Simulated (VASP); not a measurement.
# CoCN (R3m) in VASP: relaxation of cell and atoms with RPBE+D4

Aim: the relaxation of cell and atoms of CoCN with RPBE+D4.

Everything below comes from runs of VASP 6.6.1. Logs are shortened: lines on timing, memory, paths and dates and some standing lists are left out, and cuts for length are marked.

## Step 1: The cell of the first run

The structure is trigonal, space group R3m (No. 160). The conventional cell has a = 2.804 Å, b = 2.804 Å, c = 10.821 Å, α = 90.00°, β = 90.00°, γ = 120.00°. Co (site symmetry 3m) has 3 N at 1.99 Å and 3 C at 2.00 Å within 2.6 Å. Within 1.7 Å of N (site symmetry 3m) lie 1 C at 1.27 Å. Within 1.7 Å of C (site symmetry 3m) lie 1 N at 1.27 Å.

## Step 2: Relaxation of cell and atoms, RPBE+D4, collinear spin, ferromagnetic start

File INCAR:

```
PREC     = Accurate       # precision mode
ENCUT    = 600            # plane-wave cutoff, eV
EDIFF    = 1E-7           # SCF threshold, eV
ISMEAR   = -1             # smearing method
SIGMA    = 0.05           # smearing width, eV
LREAL    = F              # projectors in reciprocal space
LASPH    = T              # aspherical terms in the spheres
NELM     = 200            # most SCF steps
ALGO     = Normal         # electronic algorithm
ISIF     = 3              # what is computed and relaxed
LWAVE    = F              # write WAVECAR
LCHARG   = F              # write CHGCAR
ISPIN    = 2              # spin polarisation
MAGMOM   = 2 0 0          # initial moments
LORBIT   = 11             # projections on sites
LMAXMIX  = 4              # l up to which the mixer works
GGA      = RP             # functional
IVDW     = 13             # dispersion correction
IBRION   = 2              # ionic algorithm
NSW      = 60             # ionic steps
EDIFFG   = -0.01          # ionic threshold
GGA_COMPAT= F            
NELMIN   = 4
```

File KPOINTS:

```
regular mesh
0
Gamma
  11 11 11
```

File POSCAR:

```
CoCN
1.0
    1.4019882300      0.8094382820      3.6070378002
   -1.4019882300      0.8094382820      3.6070378002
    0.0000000000     -1.6188765640      3.6070378002
Co N C
1 1 1
Direct
    0.0025050000      0.0025050000      0.0025050000
    0.5618340000      0.5618340000      0.5618340000
    0.4448776700      0.4448776700      0.4448776700
```

Potentials or basis: VASP PAW PBE potentials, release 64 (Co, N, C).

Started as:

```console
$ cat potpaw_PBE.64/Co/POTCAR potpaw_PBE.64/N/POTCAR potpaw_PBE.64/C/POTCAR > POTCAR
$ mpirun -np 1 vasp_std > vasp.out
```

OUTCAR:

```text
PREC = Accurate
   ENCUT = 600
   EDIFF = 1E-7
   ISMEAR = -1
   LREAL = F
   LASPH = T
   NELM = 200
   ISIF = 3
   ISPIN = 2
   LORBIT = 11
   GGA = RP
   IVDW = 13
   IBRION = 2
   NSW = 60
   EDIFFG = -0.01
   NELMIN = 4

 ion  position               nearest neighbor table
   1  0.003  0.003  0.003-   2 1.99   2 1.99   2 1.99   3 2.00   3 2.00   3 2.00
   2  0.562  0.562  0.562-   3 1.27   1 1.99   1 1.99   1 1.99
   3  0.445  0.445  0.445-   2 1.27   1 2.00   1 2.00   1 2.00

  LATTYP: Found a trigonal (rhomboedric) cell.
 ALAT       =     3.9536670347
 COS(alpha) =     0.7485112584

  Lattice vectors:

 A1 = (   1.4019882300,   0.8094382820,   3.6070378002)
 A2 = (  -1.4019882300,   0.8094382820,   3.6070378002)
 A3 = (   0.0000000000,  -1.6188765640,   3.6070378002)

Analysis of symmetry for initial positions (statically):
=====================================================================
 Subroutine PRICEL returns:
 Original cell was already a primitive cell.

 Routine SETGRP: Setting up the symmetry group for a
 trigonal (rhombohedral) supercell.

 Subroutine GETGRP returns: Found  6 space group operations
 (whereof  6 operations were pure point group operations)
 out of a pool of 12 trial point group operations.

The static configuration has the point symmetry C_3v.

Analysis of symmetry for dynamics (positions and initial velocities):
=====================================================================
 Subroutine PRICEL returns:
 Original cell was already a primitive cell.

 Routine SETGRP: Setting up the symmetry group for a
 trigonal (rhombohedral) supercell.

 Subroutine GETGRP returns: Found  6 space group operations
 (whereof  6 operations were pure point group operations)
 out of a pool of 12 trial point group operations.

The dynamic configuration has the point symmetry C_3v.

Analysis of structural, dynamic, and magnetic symmetry:
=====================================================================
 Subroutine PRICEL returns:
 Original cell was already a primitive cell.

 Routine SETGRP: Setting up the symmetry group for a
 trigonal (rhombohedral) supercell.

 Subroutine GETGRP returns: Found  6 space group operations
 (whereof  6 operations were pure point group operations)
 out of a pool of 12 trial point group operations.

The overall configuration has the point symmetry C_3v.

 Subroutine INISYM returns: Found  6 space group operations
 (whereof  6 operations are pure point group operations),
 and found     1 'primitive' translations

----------------------------------------------------------------------------------------

                                     Primitive cell

  volume of cell :      24.5601

  direct lattice vectors                    reciprocal lattice vectors
     1.401988230  0.809438282  3.607037800     0.356636375  0.205904107  0.092411932
    -1.401988230  0.809438282  3.607037800    -0.356636375  0.205904107  0.092411932
     0.000000000 -1.618876564  3.607037800     0.000000000 -0.411808214  0.092411932

  length of vectors
     3.953667035  3.953667035  3.953667035     0.422049725  0.422049725  0.422049725

  position of ions in fractional coordinates (direct lattice)
     0.002505000  0.002505000  0.002505000
     0.561834000  0.561834000  0.561834000
     0.444877670  0.444877670  0.444877670

  ion indices of the primitive-cell ions
   primitive index   ion index
                 1           1
                 2           2
                 3           3

----------------------------------------------------------------------------------------

 KPOINTS: regular mesh

Automatic generation of k-mesh.
 Grid dimensions read from file:
 generate k-points for:   11   11   11

 Generating k-lattice:

  Cartesian coordinates                     Fractional coordinates (reciprocal lattice)
     0.032421489  0.018718555  0.008401085     0.090909091 -0.000000000  0.000000000
    -0.032421489  0.018718555  0.008401085    -0.000000000  0.090909091  0.000000000
     0.000000000 -0.037437110  0.008401085     0.000000000  0.000000000  0.090909091

  Length of vectors
     0.038368157  0.038368157  0.038368157

  Shift w.r.t. Gamma in fractional coordinates (k-lattice)
     0.000000000  0.000000000  0.000000000

 Subroutine IBZKPT returns following result:
 ===========================================

 Found    146 irreducible k-points:

 Following reciprocal coordinates:
            Coordinates               Weight
  0.000000  0.000000  0.000000      1.000000
  0.090909  0.000000  0.000000      6.000000
  0.181818  0.000000  0.000000      6.000000
  0.272727  0.000000  0.000000      6.000000
  0.363636  0.000000  0.000000      6.000000
  0.454545  0.000000  0.000000      6.000000
[... 16 lines left out ...]
 -0.272727  0.181818  0.000000     12.000000
 -0.181818  0.181818  0.000000      6.000000
 [... further k-points ...]
   k-points           NKPTS =    146   k-points in BZ     NKDIM =    146   number of bands    NBANDS=     14
   number of dos      NEDOS =    301   number of ions     NIONS =      3
   total plane-waves  NPLWV =  32768
   dimension x,y,z NGX =    32 NGY =   32 NGZ =   32
   dimension x,y,z NGXF=    64 NGYF=   64 NGZF=   64
   ions per type =               1   1   1
   NGX,Y,Z   is equivalent  to a cutoff of  13.46, 13.46, 13.46 a.u.
   NGXF,Y,Z  is equivalent  to a cutoff of  26.91, 26.91, 26.91 a.u.
 SYSTEM =  unknown system
   PREC   = accura    normal or accurate (medium, high low for compatibility)
   ISTART =      0    job   : 0-new  1-cont  2-samecut
   ICHARG =      2    charge: 1-file 2-atom 10-const
   ISPIN  =      2    spin polarized calculation?
   LNONCOLLINEAR =      F non collinear calculations
   LSORBIT =      F    spin-orbit coupling
   LASPH  =      T    aspherical Exc in radial PAW
   ENCUT  =  600.0 eV  44.10 Ry    6.64 a.u.   7.90  7.90  7.90*2*pi/ulx,y,z
   NELM   =    200;   NELMIN=  4; NELMDL= -5     # of ELM steps
   EDIFF  = 0.1E-06   stopping-criterion for ELM
   LREAL  =      F    real-space projection
   EDIFFG = -.1E-01   stopping-criterion for IOM
   NSW    =     60    number of steps for IOM
   IBRION =      2    ionic relax: 0-MD 1-quasi-New 2-CG
   NFREE  =      1    steps in history (QN), initial steepest desc. (CG)
   ISIF   =      3    stress and relaxation
   ISYM   =      2    0-nonsym 1-usesym 2-fastsym
   POTIM  = 0.5000    time-step for ionic-motion
   TEBEG  =    0.0;   TEEND  =   0.0 temperature during run
   PSTRESS=    0.0 pullay stress
   NELECT =      18.0000    total number of electrons
   NUPDOWN=      -1.0000    fix difference up-down
   EMIN   =  10.00;   EMAX   =-10.00  energy-range for DOS
   EFERMI =   0.00;   METHOD = LEGACY
   ISMEAR =    -1;   SIGMA  =   0.05  broadening in eV -4-tet -1-fermi 0-gaus
   EFERMI_NEDOS =   21; number of points for ismear=-14 and -15
   IALGO  =     38    algorithm
   IMIX   =      4    mixing-type and parameters
     AMIX     =   0.40;   BMIX     =  1.00
     AMIX_MAG =   1.60;   BMIX_MAG =  1.00
  volume/ion in A,a.u.               =       8.19        55.25
  Fermi-wavevector in a.u.,A,eV,Ry     =   1.476009  2.789252 29.641684  2.178602
  Thomas-Fermi vector in A             =   2.590588
   LORBIT       =     11    0 simple, 1 ext, 2 COOP (PROOUT), +10 PAW based schemes
   GGA     = RP    functional components
   LHFCALC =     F    Hartree Fock is set to
   AEXX    =    0.0000 exact exchange contribution
   IVDW    =    13    specifies the selected vdW correction
   LEPSILON=     F    determine dielectric tensor
   LRPA    =     F    only Hartree local field effects (RPA)
 conjugate gradient relaxation of ions
 spin polarized calculation
  energy-cutoff  :      600.00
  volume of cell :       24.56
 maximum number of plane-waves:       836
   NGX = 15   NGY = 15   NGZ = 15

--------------------------------------- Ionic step        1  -------------------------------------------

 number of electron      18.0000001 magnetization       0.0002885

 number of electron      18.0000001 magnetization      -0.0000046

 Free energy of the ion-electron system (eV)
  ---------------------------------------------------
  ext. energy  EPLUGINS =         0.00000000
  ---------------------------------------------------
  free energy    TOTEN  =       -22.04793162 eV

  energy without entropy =      -22.04030884  energy(sigma->0) =      -22.04412023

------------------------ aborting loop because EDIFF is reached ----------------------------------------

  DFT-D4 for vdW energy calculation

  Edisp (eV):   -1.91199
[... 112 lines left out ...]
  FREE ENERGIE OF THE ION-ELECTRON SYSTEM (eV)
  ---------------------------------------------------
  free  energy   TOTEN  =       -23.9668927022 eV

  energy  without entropy=      -23.9593906677  energy(sigma->0) =      -23.96314168

[... ionic steps 4 to 7 ...]

--------------------------------------- Ionic step        8  -------------------------------------------

 number of electron      18.0000000 magnetization       0.0000002

 number of electron      18.0000000 magnetization      -0.0000004
[... 83 lines left out ...]
 number of electron      18.0000000 magnetization       0.0000001

 number of electron      18.0000000 magnetization      -0.0000001

 Free energy of the ion-electron system (eV)
  ---------------------------------------------------
  ext. energy  EPLUGINS =         0.00000000
  ---------------------------------------------------
  free energy    TOTEN  =       -22.02224617 eV

  energy without entropy =      -22.01471615  energy(sigma->0) =      -22.01848116

 E-fermi :   8.7136     XC(G=0): -12.7467

 val. band max:        8.7078959863   @ k =   0.2727   0.0000   0.0000
 cond. band min:       8.7263866097   @ k =  -0.3636   0.2727   0.2727
 fundamental gap:      0.0184906234
 Fermi energy:         8.7135650482

 spin component 1

 k-point     1 :       0.0000    0.0000    0.0000
  band No.  band energies     occupation
      1     -11.0709      1.00000
      2      -0.7248      1.00000
      3      -0.0094      1.00000
      4       5.1710      1.00000
      5       5.1710      1.00000
      6       6.5578      1.00000
      7       6.5578      1.00000
      8       7.1693      1.00000
      9       7.2406      1.00000
     10       7.2406      1.00000
     11      15.2712      0.00000
     12      15.2712      0.00000
     13      19.2016      0.00000
     14      19.7770      0.00000
[... 379 lines left out ...]
      3       0.3185      1.00000
      4       2.8194      1.00000
      5       3.9878      1.00000
      6       5.8402      1.00000
      7       6.4973      1.00000
      8       7.3229      1.00000
      9       8.5951      0.91438
     10       9.1110      0.00035
     11      11.7720      0.00000
     12      13.0417      0.00000
     13      21.0999      0.00000
     14      21.8267      0.00000

 [... further k-points ...]

 spin component 2

 k-point     1 :       0.0000    0.0000    0.0000
  band No.  band energies     occupation
      1     -11.0709      1.00000
      2      -0.7248      1.00000
      3      -0.0094      1.00000
      4       5.1710      1.00000
      5       5.1710      1.00000
      6       6.5578      1.00000
      7       6.5578      1.00000
      8       7.1693      1.00000
      9       7.2406      1.00000
     10       7.2406      1.00000
     11      15.2712      0.00000
     12      15.2712      0.00000
     13      19.2016      0.00000
     14      19.7770      0.00000
[... 425 lines left out ...]
  FREE ENERGIE OF THE ION-ELECTRON SYSTEM (eV)
  ---------------------------------------------------
  free  energy   TOTEN  =       -23.9700189048 eV

  energy  without entropy=      -23.9624888859  energy(sigma->0) =      -23.96625390

 reached required accuracy - stopping structural energy minimisation

 total charge

# of ion       s       p       d       tot
------------------------------------------
    1        0.429   0.666   7.440   8.536
    2        1.263   2.600   0.000   3.863
    3        0.903   1.607   0.000   2.510
--------------------------------------------------
tot          2.595   4.873   7.440  14.908

 magnetization (x)

# of ion       s       p       d       tot
------------------------------------------
    1        0.000   0.000   0.000   0.000
    2       -0.000  -0.000   0.000  -0.000
    3       -0.000  -0.000   0.000  -0.000
--------------------------------------------------
tot          0.000   0.000   0.000   0.000
```

Wall time 16 min (1 thread of Intel Xeon 6975P-C, shared host); peak memory 0.3 GiB.

What came out:

* Free energy: -23.9700 eV
* Relaxed volume: 8.00 Å³/atom
* Relaxed cell: a = 3.945 Å, b = 3.945 Å, c = 3.945 Å, α = 41.16°, β = 41.16°, γ = 41.16°
* Space group after relaxing (to 0.05 Å): R3m (No. 160)
* Energy gained by relaxing: 3.4 meV/atom
* Ionic steps: 10
* Pressure after relaxing: 0.0 GPa
* Band gap on the k mesh: zero (filled and empty bands overlap)
* Net moment: 0.00 μB per cell
* Valence electrons inside the program's atomic spheres: Co 8.54; N 3.86; C 2.51
* Dispersion energy per atom: -0.649 eV

The path:
| step | energy change (eV) | largest force (eV/Å) | pressure (GPa) | volume (Å³) |
| --- | --- | --- | --- | --- |
| 1 | 0.0000 | 0.2889 | -4.46 | 24.56 |
| 2 | 0.0021 | 1.0297 | 5.56 | 23.76 |
| 3 | -0.0070 | 0.4175 | 0.06 | 24.18 |
| 4 | -0.0001 | 0.9632 | 0.30 | 23.79 |
| 5 | -0.0094 | 0.0684 | 0.03 | 24.05 |
| 6 | -0.0099 | 0.0499 | -0.07 | 24.04 |
| 7 | -0.0101 | 0.0423 | -0.22 | 24.03 |
| 8 | -0.0099 | 0.1354 | 0.48 | 24.00 |
| 9 | -0.0101 | 0.0156 | -0.05 | 24.02 |
| 10 | -0.0101 | 0.0014 | 0.01 | 24.01 |

Final structure:
```xyz
3
Lattice="1.3866 0.8006 3.6050 -1.3866 0.8006 3.6050 0.0000 -1.6011 3.6050" Properties=species:S:1:pos:R:3 pbc="T T T"
Co    0.0000    0.0000    0.0191
N     0.0000    0.0000    6.0799
C     0.0000    0.0000    4.8156
```

Caveat: the starting moments collapsed, and a magnetic state may lie lower; the PAW data sets were made with another functional, which shifts forces and pressure a little; pairwise dispersion overbinds metals, which lowers pressure and volume.
